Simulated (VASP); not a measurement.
# Mg12O (a cell with a defect) in VASP: relaxation of the atoms with r2SCAN

Aim: the relaxation of the atoms of Mg12O (a cell with a defect) with r2SCAN.

Everything below comes from runs of VASP 6.6.1. Logs are shortened: lines on timing, memory, paths and dates and some standing lists are left out, and cuts for length are marked.

## (1) The cell of the first run

The cell holds a defect, 13 atoms: a = 6.420 Å, b = 9.630 Å, c = 5.213 Å, α = 90.00°, β = 90.00°, γ = 120.00°.

## (2) Relaxation of the atoms, r2SCAN

Input file POSCAR:

```
Mg12O
1.0
    6.4200000000      0.0000000000      0.0000000000
   -4.8150000000      8.3398250000      0.0000000000
    0.0000000000      0.0000000000      5.2130400000
Mg O
12 1
Direct
    0.0000000000      0.0000000000      0.0000000000
    0.1666666600      0.2222222100      0.5000000000
   -0.0000000100      0.3333333200      0.0000000000
    0.1666666500      0.5555555300      0.5000000000
   -0.0000000200      0.6666666400      0.0000000000
    0.1666666400      0.8888888500      0.5000000000
    0.5000000000      0.0000000000      0.0000000000
    0.6666666600      0.2222222100      0.5000000000
    0.4999999900      0.3333333200      0.0000000000
    0.6666666500      0.5555555300      0.5000000000
    0.4999999800      0.6666666400      0.0000000000
    0.6666666400      0.8888888500      0.5000000000
    0.3296947400      0.1061177200      0.2477094700
```

Input file INCAR.step1:

```
SYSTEM = Mg12O
ALGO = Normal ; EDIFF = 1E-4
ENCUT = 520 ; GGA = PE
ISMEAR = -1 ; LASPH = .True.
LCHARG = .False. ; LREAL = .False.
LWAVE = .True. ; NELM = 100
PREC = Accurate ; SIGMA = 0.15
```

Input file INCAR.step2:

```
SYSTEM = Mg12O
ALGO = Normal ; EDIFF = 1E-6
EDIFFG = -0.03 ; ENCUT = 520
IBRION = 2 ; ISIF = 2
ISMEAR = -1 ; ISTART = 1
LASPH = .True. ; LCHARG = .False.
LMIXTAU = .True. ; LREAL = .False.
LWAVE = .False. ; METAGGA = R2SCAN
NELM = 100 ; NSW = 80
PREC = Accurate ; SIGMA = 0.15
```

Input file KPOINTS:

```
k-points
0
Gamma
  3 2 3
  0 0 0
```

Potentials or basis: VASP PAW PBE potentials, release 64 (Mg, O).

On the command line:

```
> cat potpaw_PBE.64/Mg/POTCAR potpaw_PBE.64/O/POTCAR > POTCAR
> cp INCAR.step1 INCAR
> mpirun -np 1 vasp_std > vasp.out
> cp INCAR.step2 INCAR
> mpirun -np 1 vasp_std > vasp.out
```

OUTCAR:

```text
SYSTEM = Mg12O
   EDIFF = 1E-6
   EDIFFG = -0.03
   ENCUT = 520
   IBRION = 2
   ISIF = 2
   ISMEAR = -1
   ISTART = 1
   LASPH = .True.
   LREAL = .False.
   METAGGA = R2SCAN
   NELM = 100
   NSW = 80
   PREC = Accurate

 ion  position               nearest neighbor table
   1  0.000  0.000  0.000-  13 2.24   2 3.20   2 3.20  12 3.20  12 3.20   6 3.20   6 3.20   7 3.21
                             7 3.21   9 3.21   3 3.21   5 3.21  11 3.21
   2  0.167  0.222  0.500-  13 2.29   1 3.20   1 3.20   9 3.20   9 3.20   3 3.20   3 3.20   8 3.21
                             8 3.21   4 3.21  10 3.21  12 3.21   6 3.21
   3  1.000  0.333  0.000-   4 3.20   4 3.20   8 3.20   8 3.20   2 3.20   2 3.20   9 3.21   9 3.21
                             7 3.21  11 3.21   1 3.21   5 3.21
   4  0.167  0.556  0.500-   3 3.20   3 3.20  11 3.20  11 3.20   5 3.20   5 3.20  10 3.21  10 3.21
                             2 3.21  12 3.21   6 3.21   8 3.21
   5  1.000  0.667  0.000-   6 3.20   6 3.20  10 3.20  10 3.20   4 3.20   4 3.20  11 3.21  11 3.21
                             9 3.21   3 3.21   1 3.21   7 3.21
   6  0.167  0.889  0.500-  13 2.24   5 3.20   5 3.20   7 3.20   7 3.20   1 3.20   1 3.20  12 3.21
                            12 3.21  10 3.21   4 3.21   8 3.21   2 3.21
   7  0.500  0.000  0.000-  13 2.24   8 3.20   8 3.20   6 3.20   6 3.20  12 3.20  12 3.20   1 3.21
                             1 3.21   3 3.21   9 3.21  11 3.21   5 3.21
   8  0.667  0.222  0.500-  13 2.29   7 3.20   7 3.20   3 3.20   3 3.20   9 3.20   9 3.20   2 3.21
                             2 3.21  10 3.21   4 3.21   6 3.21  12 3.21
   9  0.500  0.333  0.000-  13 2.29  10 3.20  10 3.20   2 3.20   2 3.20   8 3.20   8 3.20   3 3.21
                             3 3.21   5 3.21   1 3.21  11 3.21   7 3.21
  10  0.667  0.556  0.500-   9 3.20   9 3.20   5 3.20   5 3.20  11 3.20  11 3.20   4 3.21   4 3.21
                             8 3.21   6 3.21  12 3.21   2 3.21
  11  0.500  0.667  0.000-  12 3.20  12 3.20   4 3.20   4 3.20  10 3.20  10 3.20   5 3.21   5 3.21
                             3 3.21   9 3.21   7 3.21   1 3.21
  12  0.667  0.889  0.500-  11 3.20  11 3.20   1 3.20   1 3.20   7 3.20   7 3.20   6 3.21   6 3.21
                             4 3.21  10 3.21   2 3.21   8 3.21
  13  0.330  0.106  0.248-   6 2.24   7 2.24   1 2.24   8 2.29   2 2.29   9 2.29

  LATTYP: Found a simple monoclinic cell.
 ALAT       =     6.4200000000
 B/A-ratio  =     0.8120000000
 C/A-ratio  =     1.3228757108
 COS(beta)  =    -0.1889822286

  Lattice vectors:

 A1 = (   6.4200000000,   0.0000000000,   0.0000000000)
 A2 = (   0.0000000000,   0.0000000000,   5.2130400000)
 A3 = (  -1.6050000000,  -8.3398250000,   0.0000000000)

Analysis of symmetry for initial positions (statically):
=====================================================================
 Subroutine PRICEL returns:
 Original cell was already a primitive cell.

 Routine SETGRP: Setting up the symmetry group for a
 simple monoclinic supercell.

 Subroutine GETGRP returns: Found  1 space group operations
 (whereof  1 operations were pure point group operations)
 out of a pool of  4 trial point group operations.

The static configuration has the point symmetry C_1 .

Analysis of symmetry for dynamics (positions and initial velocities):
=====================================================================
 Subroutine PRICEL returns:
 Original cell was already a primitive cell.

 Routine SETGRP: Setting up the symmetry group for a
 simple monoclinic supercell.

 Subroutine GETGRP returns: Found  1 space group operations
 (whereof  1 operations were pure point group operations)
 out of a pool of  4 trial point group operations.

The dynamic configuration has the point symmetry C_1 .

 Subroutine INISYM returns: Found  1 space group operations
 (whereof  1 operations are pure point group operations),
 and found     1 'primitive' translations

----------------------------------------------------------------------------------------

                                     Primitive cell

  volume of cell :     279.1149

  direct lattice vectors                    reciprocal lattice vectors
     6.420000000  0.000000000  0.000000000     0.155763240  0.089929945  0.000000000
[... 51 lines left out ...]

  Length of vectors
     0.059953298  0.059953296  0.063942217

  Shift w.r.t. Gamma in fractional coordinates (k-lattice)
     0.000000000  0.000000000  0.000000000

 -----------------------------------------------------------------------------
|                                                                             |
|           W    W    AA    RRRRR   N    N  II  N    N   GGGG   !!!           |
|           W    W   A  A   R    R  NN   N  II  NN   N  G    G  !!!           |
|           W    W  A    A  R    R  N N  N  II  N N  N  G       !!!           |
|           W WW W  AAAAAA  RRRRR   N  N N  II  N  N N  G  GGG   !            |
|           WW  WW  A    A  R   R   N   NN  II  N   NN  G    G                |
|           W    W  A    A  R    R  N    N  II  N    N   GGGG   !!!           |
|                                                                             |
|     Your reciprocal lattice and k-lattice belong to different lattice       |
|     classes:                                                                |
|                                                                             |
|        The reciprocal lattice is simple monoclinic,                         |
|        whereas your k-lattice is hexagonal.                                 |
|                                                                             |
|     Results are often still useful ...                                      |
|                                                                             |
 -----------------------------------------------------------------------------

 Subroutine IBZKPT returns following result:
 ===========================================

 Found     10 irreducible k-points:

 Following reciprocal coordinates:
            Coordinates               Weight
  0.000000  0.000000  0.000000      1.000000
  0.333333  0.000000  0.000000      2.000000
  0.000000  0.500000  0.000000      1.000000
  0.333333  0.500000  0.000000      2.000000
  0.000000  0.000000  0.333333      2.000000
  0.333333  0.000000  0.333333      2.000000
 -0.333333  0.000000  0.333333      2.000000
  0.000000  0.500000  0.333333      2.000000
  0.333333  0.500000  0.333333      2.000000
 -0.333333  0.500000  0.333333      2.000000
   k-points           NKPTS =     10   k-points in BZ     NKDIM =     10   number of bands    NBANDS=     22
   number of dos      NEDOS =    301   number of ions     NIONS =     13
   total plane-waves  NPLWV = 138240
   dimension x,y,z NGX =    48 NGY =   72 NGZ =   40
   dimension x,y,z NGXF=    96 NGYF=  144 NGZF=   80
   ions per type =              12   1
   NGX,Y,Z   is equivalent  to a cutoff of  12.43, 12.43, 12.76 a.u.
   NGXF,Y,Z  is equivalent  to a cutoff of  24.86, 24.86, 25.51 a.u.
 SYSTEM =  Mg12O
   PREC   = accura    normal or accurate (medium, high low for compatibility)
   ISTART =      1    job   : 0-new  1-cont  2-samecut
   ICHARG =      0    charge: 1-file 2-atom 10-const
   ISPIN  =      1    spin polarized calculation?
   LNONCOLLINEAR =      F non collinear calculations
   LSORBIT =      F    spin-orbit coupling
   LASPH  =      T    aspherical Exc in radial PAW
   ENCUT  =  520.0 eV  38.22 Ry    6.18 a.u.  11.94 17.91  9.69*2*pi/ulx,y,z
   NELM   =    100;   NELMIN=  2; NELMDL=  0     # of ELM steps
   EDIFF  = 0.1E-05   stopping-criterion for ELM
   LREAL  =      F    real-space projection
   EDIFFG = -.3E-01   stopping-criterion for IOM
   NSW    =     80    number of steps for IOM
   IBRION =      2    ionic relax: 0-MD 1-quasi-New 2-CG
   NFREE  =      1    steps in history (QN), initial steepest desc. (CG)
   ISIF   =      2    stress and relaxation
   ISYM   =      2    0-nonsym 1-usesym 2-fastsym
   POTIM  = 0.5000    time-step for ionic-motion
   TEBEG  =    0.0;   TEEND  =   0.0 temperature during run
   PSTRESS=    0.0 pullay stress
   NELECT =      30.0000    total number of electrons
   NUPDOWN=      -1.0000    fix difference up-down
   EMIN   =  10.00;   EMAX   =-10.00  energy-range for DOS
   EFERMI =   0.00;   METHOD = LEGACY
   ISMEAR =    -1;   SIGMA  =   0.15  broadening in eV -4-tet -1-fermi 0-gaus
   EFERMI_NEDOS =   21; number of points for ismear=-14 and -15
   IALGO  =     38    algorithm
   IMIX   =      4    mixing-type and parameters
     AMIX     =   0.40;   BMIX     =  1.00
     AMIX_MAG =   1.60;   BMIX_MAG =  1.00
  volume/ion in A,a.u.               =      21.47       144.89
  Fermi-wavevector in a.u.,A,eV,Ry     =   0.778373  1.470911  8.243280  0.605864
  Thomas-Fermi vector in A             =   1.881255
   LORBIT       =      0    0 simple, 1 ext, 2 COOP (PROOUT), +10 PAW based schemes
   METAGGA = R2SCAN    functional components
   LHFCALC =     F    Hartree Fock is set to
   AEXX    =    0.0000 exact exchange contribution
   IVDW    =     0    specifies the selected vdW correction
   LEPSILON=     F    determine dielectric tensor
   LRPA    =     F    only Hartree local field effects (RPA)
 conjugate gradient relaxation of ions
 non-spin polarized calculation
  energy-cutoff  :      520.00
  volume of cell :      279.11
 maximum number of plane-waves:      7549
   NGX = 23   NGY = 35   NGZ = 19

--------------------------------------- Ionic step        1  -------------------------------------------

 number of electron      30.0000000 magnetization

 Free energy of the ion-electron system (eV)
  ---------------------------------------------------
  ext. energy  EPLUGINS =         0.00000000
  ---------------------------------------------------
  free energy    TOTEN  =       -59.74148444 eV

  energy without entropy =      -59.33828146  energy(sigma->0) =      -59.53988295

------------------------ aborting loop because EDIFF is reached ----------------------------------------

  FORCE on cell =-STRESS in cart. coord.  units (eV):
  Direction    XX          YY          ZZ          XY          YZ          ZX
  --------------------------------------------------------------------------------------
  -------------------------------------------------------------------------------------
  Total       -5.4334329     -5.0486768     -1.5594230     -0.0190374      0.0893981      0.0646686
  in kB      -31.1890299    -28.9804501     -8.9514110     -0.1092787      0.5131637      0.3712112
  external PRESSURE =     -23.0402970 kB  Pullay stress =       0.0000000 kB
[... 269 lines left out ...]
--------------------------------------- Ionic step        7  -------------------------------------------

 number of electron      30.0000001 magnetization

 Free energy of the ion-electron system (eV)
  ---------------------------------------------------
  ext. energy  EPLUGINS =         0.00000000
  ---------------------------------------------------
  free energy    TOTEN  =       -59.90248420 eV

  energy without entropy =      -59.50765635  energy(sigma->0) =      -59.70507027

 E-fermi :   2.8145     XC(G=0):  -9.1240

 val. band max:        2.7895040346   @ k =   0.3333   0.5000   0.0000
 cond. band min:       2.8985009560   @ k =  -0.3333   0.0000   0.3333
 fundamental gap:      0.1089969214
 Fermi energy:         2.8145411903

 k-point     1 :       0.0000    0.0000    0.0000
  band No.  band energies     occupation
      1     -17.8892      2.00000
      2      -4.2264      2.00000
      3      -3.6784      2.00000
      4      -3.4464      2.00000
      5      -3.1505      2.00000
      6      -1.8268      2.00000
[... 279 lines left out ...]
  FREE ENERGIE OF THE ION-ELECTRON SYSTEM (eV)
  ---------------------------------------------------
  free  energy   TOTEN  =       -59.9024841959 eV

  energy  without entropy=      -59.5076563536  energy(sigma->0) =      -59.70507027

 reached required accuracy - stopping structural energy minimisation
```

Run time: 37 min. Hardware: 1 thread of Oxide Virtual Turin-like, shared host; peak memory 0.41 GiB.

What came out:

```yaml
Free_energy: -59.9025 eV
Energy_gained_by_relaxing: 12.4 meV/atom
Ionic_steps: 7
Pressure_after_relaxing: -1.9 GPa
Largest_force_after_relaxing: 0.025 eV/Å
Band_gap_on_the_k_mesh: zero (bands 15 and 16 overlap by 0.71 eV)
```

Forces in eV/Å, atoms in the order of the input:
```
Mg   0.013  0.003  0.013
Mg   0.016 -0.008 -0.015
Mg  -0.002 -0.012 -0.022
Mg  -0.006 -0.005  0.002
Mg  -0.001  0.010 -0.012
Mg   0.002  0.019  0.004
Mg  -0.014  0.012  0.013
Mg  -0.014  0.000 -0.015
Mg   0.001 -0.012  0.004
Mg   0.003 -0.004  0.016
Mg   0.004  0.000 -0.005
Mg  -0.002  0.008  0.019
O    0.000 -0.011 -0.002
```

The path:
```tsv
step	energy change (eV)	largest force (eV/Å)	pressure (GPa)
1	0.0000	0.5692	-2.30
2	-0.0825	0.3809	-2.18
3	-0.1493	0.1387	-1.80
4	-0.1536	0.1055	-1.82
5	-0.1588	0.0482	-1.82
6	-0.1600	0.0342	-1.84
7	-0.1610	0.0249	-1.86
```

Final structure:
```cif
data_structure
_symmetry_space_group_name_H-M 'P 1'
_symmetry_Int_Tables_number 1
_cell_length_a 6.4200
_cell_length_b 9.6300
_cell_length_c 5.2130
_cell_angle_alpha 90.000
_cell_angle_beta 90.000
_cell_angle_gamma 120.000
_cell_volume 279.11
loop_
_atom_site_label
_atom_site_type_symbol
_atom_site_fract_x
_atom_site_fract_y
_atom_site_fract_z
_atom_site_occupancy
Mg1 Mg 0.01009 0.00224 0.00934 1
Mg2 Mg 0.17204 0.21860 0.49338 1
Mg3 Mg 0.00752 0.34001 0.99037 1
Mg4 Mg 0.16961 0.55515 0.49306 1
Mg5 Mg 0.99932 0.66183 0.00052 1
Mg6 Mg 0.17394 0.89677 0.49324 1
Mg7 Mg 0.49381 0.00264 0.00635 1
Mg8 Mg 0.65596 0.21911 0.49039 1
Mg9 Mg 0.49183 0.32441 0.00580 1
Mg10 Mg 0.66628 0.55931 0.49879 1
Mg11 Mg 0.49685 0.66665 0.00702 1
Mg12 Mg 0.65908 0.88168 0.50965 1
O1 O 0.33336 0.11105 0.24980 1
```

Levels at points of the mesh, in eV from the Fermi level:
| k point | band 13 | band 14 | band 15 | band 16 | band 17 | band 18 |
| --- | --- | --- | --- | --- | --- | --- |
| (0.00, 0.00, 0.00) | -0.79 | -0.11 | 0.21 | 0.56 | 0.61 | 0.96 |
| (0.00, 0.50, 0.00) | -1.05 | -0.68 | -0.63 | 0.15 | 0.37 | 0.43 |

Caveat: the k points lie up to 0.40 Å⁻¹ apart, too coarse for converged energies and pressures of a metal; the PAW data sets were made with another functional, which shifts forces and pressure a little.

The gap in the log of VASP goes by the Fermi energy; the results here count the filled bands.